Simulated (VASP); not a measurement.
# AlN (Fm-3m) in VASP: settings compared

AlN is run at these levels: PBEsol, LDA; tasks: elastic constants, vibrations by perturbation theory.

All numbers are computed with VASP 6.6.1; they aren't measurements. Logs are shortened: lines on timing, memory, paths and dates and some standing lists are left out, and cuts for length are marked.

## 1. The cell of the first run

It takes space group Fm-3m (No. 225, cubic). Conventional cell: a = 4.069 Å, b = 4.069 Å, c = 4.069 Å, α = 90.00°, β = 90.00°, γ = 90.00°. Within 2.7 Å of Al (site symmetry m-3m) lie 6 N at 2.03 Å. Within 2.7 Å of N (site symmetry m-3m) lie 6 Al at 2.03 Å.

## 2. Elastic constants, PBEsol

INCAR reads:

```
SYSTEM = AlN
PREC = Accurate
ENCUT = 600
EDIFF = 1E-8
ISMEAR = 0
SIGMA = 0.01
LREAL = .FALSE.
LASPH = .TRUE.
NELM = 100
ALGO = Normal
ISIF = 3
LWAVE = .FALSE.
LCHARG = .FALSE.
GGA = PS
NBANDS = 11
IBRION = 6
NFREE = 2
POTIM = 0.015
NSW = 1
```

KPOINTS reads:

```
Automatic mesh
0
G
  8 8 8
  0 0 0
```

POSCAR reads:

```
AlN
1.0
    0.0000000000      2.0345180000      2.0345180000
    2.0345180000      0.0000000000      2.0345180000
    2.0345180000      2.0345180000      0.0000000000
Al N
1 1
Direct
    0.5000000000      0.5000000000      0.5000000000
    0.0000000000      0.0000000000      0.0000000000
```

Potentials or basis: VASP PAW PBE potentials, release 64 (Al, N).

Command:

```sh
$ cat potpaw_PBE.64/Al/POTCAR potpaw_PBE.64/N/POTCAR > POTCAR
$ mpirun -np 1 vasp_std > vasp.out
```

OUTCAR:

```text
SYSTEM = AlN
   PREC = Accurate
   ENCUT = 600
   EDIFF = 1E-8
   ISMEAR = 0
   LREAL = .FALSE.
   LASPH = .TRUE.
   NELM = 100
   ISIF = 3
   GGA = PS
   IBRION = 6
   NFREE = 2
   POTIM = 0.015
   NSW = 1

 ion  position               nearest neighbor table
   1  0.500  0.500  0.500-   2 2.03   2 2.03   2 2.03   2 2.03   2 2.03   2 2.03
   2  0.000  0.000  0.000-   1 2.03   1 2.03   1 2.03   1 2.03   1 2.03   1 2.03

  LATTYP: Found a face centered cubic cell.
 ALAT       =     4.0690360000

  Lattice vectors:

 A1 = (   0.0000000000,   2.0345180000,   2.0345180000)
 A2 = (   2.0345180000,   0.0000000000,   2.0345180000)
 A3 = (   2.0345180000,   2.0345180000,   0.0000000000)

Analysis of symmetry for initial positions (statically):
=====================================================================
 Subroutine PRICEL returns:
 Original cell was already a primitive cell.

 Routine SETGRP: Setting up the symmetry group for a
 face centered cubic supercell.

 Subroutine GETGRP returns: Found 48 space group operations
 (whereof 48 operations were pure point group operations)
 out of a pool of 48 trial point group operations.

The static configuration has the point symmetry O_h .

Analysis of symmetry for dynamics (positions and initial velocities):
=====================================================================
 Subroutine PRICEL returns:
 Original cell was already a primitive cell.

 Routine SETGRP: Setting up the symmetry group for a
 face centered cubic supercell.

 Subroutine GETGRP returns: Found 48 space group operations
 (whereof 48 operations were pure point group operations)
 out of a pool of 48 trial point group operations.

The dynamic configuration has the point symmetry O_h .

 Subroutine INISYM returns: Found 48 space group operations
 (whereof 48 operations are pure point group operations),
 and found     1 'primitive' translations

----------------------------------------------------------------------------------------

                                     Primitive cell

  volume of cell :      16.8428

  direct lattice vectors                    reciprocal lattice vectors
     0.000000000  2.034518000  2.034518000    -0.245758455  0.245758455  0.245758455
     2.034518000  0.000000000  2.034518000     0.245758455 -0.245758455  0.245758455
     2.034518000  2.034518000  0.000000000     0.245758455  0.245758455 -0.245758455

  length of vectors
     2.877242948  2.877242948  2.877242948     0.425666130  0.425666130  0.425666130

  position of ions in fractional coordinates (direct lattice)
     0.500000000  0.500000000  0.500000000
     0.000000000  0.000000000  0.000000000

  ion indices of the primitive-cell ions
   primitive index   ion index
                 1           1
                 2           2

----------------------------------------------------------------------------------------

 KPOINTS: Automatic mesh

Automatic generation of k-mesh.
 Grid dimensions read from file:
 generate k-points for:    8    8    8

 Generating k-lattice:

  Cartesian coordinates                     Fractional coordinates (reciprocal lattice)
    -0.030719807  0.030719807  0.030719807     0.125000000  0.000000000  0.000000000
     0.030719807 -0.030719807  0.030719807     0.000000000  0.125000000  0.000000000
[... 108 lines left out ...]

------------------------ aborting loop because EDIFF is reached ----------------------------------------

  FORCE on cell =-STRESS in cart. coord.  units (eV):
  Direction    XX          YY          ZZ          XY          YZ          ZX
  --------------------------------------------------------------------------------------
  -------------------------------------------------------------------------------------
  Total       -0.4964858     -0.4964858     -0.4964858     -0.0000000      0.0000000      0.0000000
  in kB      -47.2283567    -47.2283567    -47.2283567     -0.0000000      0.0000000      0.0000000
  external PRESSURE =     -47.2283567 kB  Pullay stress =       0.0000000 kB
[... 89 lines left out ...]
  FREE ENERGIE OF THE ION-ELECTRON SYSTEM (eV)
  ---------------------------------------------------
  free  energy   TOTEN  =       -15.4484421051 eV

  energy  without entropy=      -15.4484421051  energy(sigma->0) =      -15.44844211

 E-fermi :  10.0229     XC(G=0): -12.4335

 val. band max:        9.8723076670   @ k =   0.0000   0.0000   0.0000
 cond. band min:      14.2623192442   @ k =   0.5000   0.5000   0.0000
 fundamental gap:      4.3900115772
 Fermi energy:        10.0229020516

 k-point     1 :       0.0000    0.0000    0.0000
  band No.  band energies     occupation
      1      -7.6799      2.00000
      2       9.7611      2.00000
      3       9.8723      2.00000
      4       9.8723      2.00000
      5      15.4454      0.00000
      6      21.7846      0.00000
      7      21.7846      0.00000
      8      21.9856      0.00000
      9      26.9206      0.00000
     10      27.2462      0.00000
     11      27.7492      0.00000
[... 310 lines left out ...]
  band No.  band energies     occupation
      1      -3.8861      2.00000
      2       2.3791      2.00000
      3       6.1126      2.00000
      4       7.8560      2.00000
      5      18.0644      0.00000
      6      18.3064      0.00000
      7      21.9982      0.00000
      8      22.4823      0.00000
      9      27.7500      0.00000
     10      28.7256      0.00000
     11      32.1957      0.00000

 [... further k-points ...]

[... ionic steps 4 to 14 ...]

--------------------------------------- Ionic step       15  -------------------------------------------

 number of electron       7.9999999 magnetization

------------------------ aborting loop because EDIFF is reached ----------------------------------------
[... 67 lines left out ...]
--------------------------------------- Ionic step       17  -------------------------------------------

 number of electron       8.0000000 magnetization

 Free energy of the ion-electron system (eV)
  ---------------------------------------------------
  ext. energy  EPLUGINS =         0.00000000
  ---------------------------------------------------
  free energy    TOTEN  =       -15.44546284 eV

  energy without entropy =      -15.44546284  energy(sigma->0) =      -15.44546284

 E-fermi :   9.7112     XC(G=0): -12.3629

 val. band max:        9.6416810279   @ k =   0.0000   0.0000   0.0000
 cond. band min:      14.0152564900   @ k =   0.5000   0.5000   0.0000
 fundamental gap:      4.3735754621
 Fermi energy:         9.7111542907

 k-point     1 :       0.0000    0.0000    0.0000
  band No.  band energies     occupation
      1      -7.7369      2.00000
      2       9.6407      2.00000
      3       9.6417      2.00000
      4       9.6417      2.00000
      5      15.0400      0.00000
      6      21.6075      0.00000
      7      21.6076      0.00000
      8      21.6076      0.00000
      9      26.6337      0.00000
     10      27.1896      0.00000
     11      27.1905      0.00000
[... 351 lines left out ...]
  FREE ENERGIE OF THE ION-ELECTRON SYSTEM (eV)
  ---------------------------------------------------
  free  energy   TOTEN  =       -15.4454628398 eV

  energy  without entropy=      -15.4454628398  energy(sigma->0) =      -15.44546284

 INTERNAL STRAIN TENSORS FROM STRAINED CELLS
 ============================================

 INTERNAL STRAIN TENSOR FOR ION    1 for displacements in x,y,z  (eV/Angst):
          X           Y           Z          XY          YZ          ZX
  --------------------------------------------------------------------------------
  x     0.00000    -0.00000    -0.00000     0.00000     0.00000    -0.00000
  y     0.00000    -0.00000     0.00000     0.00000     0.00000     0.00000
  z     0.00000     0.00000    -0.00000     0.00000     0.00000     0.00000

 INTERNAL STRAIN TENSORS FROM DISPLACED ATOMS
 ============================================

 INTERNAL STRAIN TENSOR FOR ION    1 for displacements in x,y,z  (eV/Angst):
          X           Y           Z          XY          YZ          ZX
  --------------------------------------------------------------------------------
  x     0.00000     0.00000     0.00000     0.00000     0.00000     0.00000
  y     0.00000     0.00000     0.00000     0.00000     0.00000     0.00000
  z     0.00000     0.00000     0.00000     0.00000     0.00000     0.00000

 INTERNAL STRAIN TENSOR FOR ION    2 for displacements in x,y,z  (eV/Angst):
          X           Y           Z          XY          YZ          ZX
  --------------------------------------------------------------------------------
  x     0.00000     0.00000     0.00000     0.00000     0.00000     0.00000
  y     0.00000     0.00000     0.00000     0.00000     0.00000     0.00000
  z     0.00000     0.00000     0.00000     0.00000     0.00000     0.00000

 Eigenvectors and eigenvalues of the dynamical matrix
 ----------------------------------------------------

   1 f  =   13.312947 THz    83.647713 2PiTHz  444.072111 cm-1    55.057900 meV
             X         Y         Z           dx          dy          dz
      2.034518  2.034518  2.034518     0.000000   -0.584546    0.000000
      0.000000  0.000000  0.000000     0.000000    0.811360    0.000000
[... 21 lines left out ...]
   6 f/i=    0.000796 THz     0.005002 2PiTHz    0.026554 cm-1     0.003292 meV
             X         Y         Z           dx          dy          dz
      2.034518  2.034518  2.034518    -0.801969   -0.123088    0.000000
      0.000000  0.000000  0.000000    -0.577781   -0.088679    0.000000

--------------------------------------------------------------------------------------------------------

 ELASTIC MODULI CONTR FROM IONIC RELAXATION (kBar)
 Direction    XX          YY          ZZ          XY          YZ          ZX
 --------------------------------------------------------------------------------
 XX           0.0000      0.0000      0.0000      0.0000      0.0000      0.0000
 YY           0.0000      0.0000      0.0000      0.0000      0.0000      0.0000
 ZZ           0.0000      0.0000      0.0000      0.0000      0.0000      0.0000
 XY           0.0000      0.0000      0.0000      0.0000      0.0000      0.0000
 YZ           0.0000      0.0000      0.0000      0.0000      0.0000      0.0000
 ZX           0.0000      0.0000      0.0000      0.0000      0.0000      0.0000
 --------------------------------------------------------------------------------

 TOTAL ELASTIC MODULI (kBar)
 Direction    XX          YY          ZZ          XY          YZ          ZX
 --------------------------------------------------------------------------------
 XX        4209.9617   1636.9600   1636.9600     -0.0000      0.0000     -0.0000
 YY        1636.9600   4209.9617   1636.9600      0.0000      0.0000      0.0000
 ZZ        1636.9600   1636.9600   4209.9617      0.0000      0.0000     -0.0000
 XY          -0.0000      0.0000      0.0000   3039.9132      0.0000     -0.0000
 YZ           0.0000      0.0000      0.0000      0.0000   3039.9132     -0.0000
 ZX          -0.0000      0.0000     -0.0000     -0.0000     -0.0000   3039.9132
 --------------------------------------------------------------------------------
```

Run time: 81 s. Hardware: 1 thread of Intel Xeon Platinum 8488C (Sapphire Rapids), shared host; peak memory 0.18 GiB.

What came out:

- Elastic constants C11, C12, C44: 416, 159, 304 GPa
- Voigt bulk modulus: 245 GPa
- Highest phonon frequency at Γ, LO-TO splitting left out: 444 cm⁻¹

Phonon frequencies in cm⁻¹ (negative: imaginary):
```tsv
q point	frequencies
(0.000, 0.000, 0.000)	0 0 0 444 444 444
```

Elastic tensor in Voigt notation (GPa, in the Cartesian axes of the cell as first typed):
```
416 159 159   0   0   0
159 416 159   0   0   0
159 159 416   0   0   0
  0   0   0 304   0   0
  0   0   0   0 304   0
  0   0   0   0   0 304
```

Clamped-ion elastic tensor (GPa):
```
416 159 159   0   0   0
159 416 159   0   0   0
159 159 416   0   0   0
  0   0   0 304   0   0
  0   0   0   0 304   0
  0   0   0   0   0 304
```

Pressure term: the cell is under a tension of 4.7 GPa (a pressure of −4.7 GPa), the mean of the first three numbers on the first "in kB" line of OUTCAR. With IBRION = 6, VASP's tables follow a convention in which the nine constants of the upper-left block (C11, C12, …, C33) lack the cell's pressure, while stability, moduli and sound speeds follow from the slopes of stress against strain, which include it. So 4.7 GPa was taken from those nine, and the others, such as C44, are unchanged. That makes C11 416 GPa in place of 421, and the Voigt bulk modulus 245 GPa in place of 249. The table in the OUTCAR excerpt is as VASP printed it.

Caveat: the cell is under stress, which shifts elastic constants; the PAW data sets were made with another functional, which shifts forces and pressure a little.

## 3. Vibrations by perturbation theory, LDA

INCAR reads:

```
SYSTEM = AlN
ALGO = Normal
EDIFF = 1E-8
ENCUT = 520
GGA = CA
IBRION = 8
ISIF = 2
ISMEAR = 0
LASPH = .True.
LCHARG = .False.
LEPSILON = .True.
LREAL = .False.
LWAVE = .False.
NELM = 60
NSW = 1
PREC = Accurate
SIGMA = 0.01
```

KPOINTS reads:

```
k-points
0
Gamma
  8 8 8
  0 0 0
```

POSCAR is that of step 2.

Potentials or basis: VASP PAW LDA potentials, release 64 (Al, N).

Command:

```sh
$ cat potpaw_LDA.64/Al/POTCAR potpaw_LDA.64/N/POTCAR > POTCAR
$ mpirun -np 1 vasp_std > vasp.out
```

OUTCAR:

```text
SYSTEM = AlN
   EDIFF = 1E-8
   ENCUT = 520
   GGA = CA
   IBRION = 8
   ISIF = 2
   ISMEAR = 0
   LASPH = .True.
   LEPSILON = .True.
   LREAL = .False.
   NELM = 60
   NSW = 1
   PREC = Accurate

 ion  position               nearest neighbor table
   1  0.500  0.500  0.500-   2 2.03   2 2.03   2 2.03   2 2.03   2 2.03   2 2.03
   2  0.000  0.000  0.000-   1 2.03   1 2.03   1 2.03   1 2.03   1 2.03   1 2.03

  LATTYP: Found a face centered cubic cell.
 ALAT       =     4.0690360000

  Lattice vectors:

 A1 = (   0.0000000000,   2.0345180000,   2.0345180000)
 A2 = (   2.0345180000,   0.0000000000,   2.0345180000)
 A3 = (   2.0345180000,   2.0345180000,   0.0000000000)

Analysis of symmetry for initial positions (statically):
=====================================================================
 Subroutine PRICEL returns:
 Original cell was already a primitive cell.

 Routine SETGRP: Setting up the symmetry group for a
 face centered cubic supercell.

 Subroutine GETGRP returns: Found 48 space group operations
 (whereof 48 operations were pure point group operations)
 out of a pool of 48 trial point group operations.

The static configuration has the point symmetry O_h .

Analysis of symmetry for dynamics (positions and initial velocities):
=====================================================================
 Subroutine PRICEL returns:
 Original cell was already a primitive cell.

[... 524 lines left out ...]
  z     0.00000     0.00000     0.00000     0.00000     0.00000     0.00000

 PIEZOELECTRIC TENSOR (including local field effects)  for field in x, y, z        (C/m^2)
          XX          YY          ZZ          XY          YZ          ZX
  --------------------------------------------------------------------------------
  x     0.00000     0.00000     0.00000     0.00000     0.00000     0.00000
  y     0.00000     0.00000     0.00000     0.00000     0.00000     0.00000
  z     0.00000     0.00000     0.00000     0.00000     0.00000     0.00000

 BORN EFFECTIVE CHARGES (including local field effects) (in |e|, cummulative output)
 ---------------------------------------------------------------------------------
 ion    1
    1     2.97883    -0.00000    -0.00000
    2    -0.00000     2.97883    -0.00000
    3     0.00000    -0.00000     2.97883
 ion    2
    1    -2.97883     0.00000     0.00000
    2     0.00000    -2.97883     0.00000
    3     0.00000     0.00000    -2.97883

 INTERNAL STRAIN TENSOR FOR ION    2 for displacements in x,y,z  (eV/Angst):
          X           Y           Z          XY          YZ          ZX
  --------------------------------------------------------------------------------
  x     0.00000     0.00000     0.00000     0.00000     0.00000     0.00000
  y     0.00000     0.00000     0.00000     0.00000     0.00000     0.00000
  z     0.00000     0.00000     0.00000     0.00000     0.00000     0.00000

 SECOND DERIVATIVES (NOT SYMMETRIZED)
 ------------------------------------
               1X          1Y          1Z          2X          2Y          2Z
  1X    -6.281685    0.000000    0.000000    6.281685    0.000000    0.000000
  1Y     0.000000   -6.281685    0.000000    0.000000    6.281685    0.000000
  1Z     0.000000    0.000000   -6.281685    0.000000    0.000000    6.281685
  2X     6.281710    0.000000    0.000000   -6.281710    0.000000    0.000000
  2Y     0.000000    6.281710    0.000000    0.000000   -6.281710    0.000000
  2Z     0.000000    0.000000    6.281710    0.000000    0.000000   -6.281710

 Eigenvectors and eigenvalues of the dynamical matrix
 ----------------------------------------------------

   1 f  =   12.905577 THz    81.088129 2PiTHz  430.483697 cm-1    53.373152 meV
             X         Y         Z           dx          dy          dz
      2.034518  2.034518  2.034518     0.000000    0.584497    0.000000
      0.000000  0.000000  0.000000     0.000000   -0.811396    0.000000
[... 21 lines left out ...]
   6 f/i=    0.000012 THz     0.000077 2PiTHz    0.000409 cm-1     0.000051 meV
             X         Y         Z           dx          dy          dz
      2.034518  2.034518  2.034518     0.000000    0.000000    0.811396
      0.000000  0.000000  0.000000     0.000000    0.000000    0.584497

--------------------------------------------------------------------------------------------------------

 MACROSCOPIC STATIC DIELECTRIC TENSOR IONIC CONTRIBUTION
 ------------------------------------------------------
          15.176335    -0.000000    -0.000000
          -0.000000    15.176335    -0.000000
          -0.000000    -0.000000    15.176335
 ------------------------------------------------------

 ELASTIC MODULI CONTR FROM IONIC RELAXATION (kBar)
 Direction    XX          YY          ZZ          XY          YZ          ZX
 --------------------------------------------------------------------------------
 XX           0.0000      0.0000      0.0000      0.0000      0.0000      0.0000
 YY           0.0000      0.0000      0.0000      0.0000      0.0000      0.0000
 ZZ           0.0000      0.0000      0.0000      0.0000      0.0000      0.0000
 XY           0.0000      0.0000      0.0000      0.0000      0.0000      0.0000
 YZ           0.0000      0.0000      0.0000      0.0000      0.0000      0.0000
 ZX           0.0000      0.0000      0.0000      0.0000      0.0000      0.0000
 --------------------------------------------------------------------------------

 PIEZOELECTRIC TENSOR IONIC CONTR  for field in x, y, z        (C/m^2)
          XX          YY          ZZ          XY          YZ          ZX
  --------------------------------------------------------------------------------
  x     0.00000     0.00000     0.00000     0.00000     0.00000     0.00000
  y     0.00000     0.00000     0.00000     0.00000     0.00000     0.00000
  z     0.00000     0.00000     0.00000     0.00000     0.00000     0.00000
```

stdout:

```text
POSCAR found type information on POSCAR AlN
 POSCAR found :  2 types and       2 ions
 scaLAPACK will be used
 LDA part: xc-table for (Slater(with rela. corr.)+CA(PZ))
 , standard interpolation
 POSCAR, INCAR and KPOINTS ok, starting setup
 FFT: planning ... GRIDC
 FFT: planning ... GRID_SOFT
 FFT: planning ... GRID
[... 24 lines left out ...]
 Linear response to external field, progress :
  Direction:   3
 dielectric tensor                  component  3 :     0.223     1.090     5.205
 Linear response DOF=           2
 Linear response progress:
 first order change of Fermi-energy   0.54577E-05
 force on displaced ion       1 direction 1 :  -6.282   0.000   0.000
 Born effective charge ion    1 direction 1 :   2.973   0.000   0.000
 Linear response progress:
 first order change of Fermi-energy   0.10734E-02
 force on displaced ion       2 direction 1 :  -6.282   0.000   0.000
 Born effective charge ion    2 direction 1 :  -2.985   0.000   0.000
 Born effective charges drift removed
 Linear response finished
```

Run time: 53 s. Hardware: 1 thread of Intel Xeon 8259CL, shared host; peak memory 0.15 GiB.

Results:

| Item | Value |
| --- | --- |
| Electronic dielectric tensor (diagonal) | 5.20 |
| Born charges (mean of the diagonal) | Al +2.98; N -2.98 e |
| Highest phonon frequency at Γ, LO-TO splitting left out | 430 cm⁻¹ |

Phonon frequencies in cm⁻¹ (negative: imaginary):
```
              q point        frequencies
(0.000, 0.000, 0.000)  0 0 0 430 430 430
```

Electronic dielectric tensor:
```
5.20 0.00 0.00
0.00 5.20 0.00
0.00 0.00 5.20
```

Born effective charge tensors (e):
atom 1, Al
```
2.98 0.00 0.00
0.00 2.98 0.00
0.00 0.00 2.98
```
atom 2, N
```
-2.98  0.00  0.00
 0.00 -2.98  0.00
 0.00  0.00 -2.98
```

Caveat: the cell wasn't relaxed at this level first, which shifts response properties.
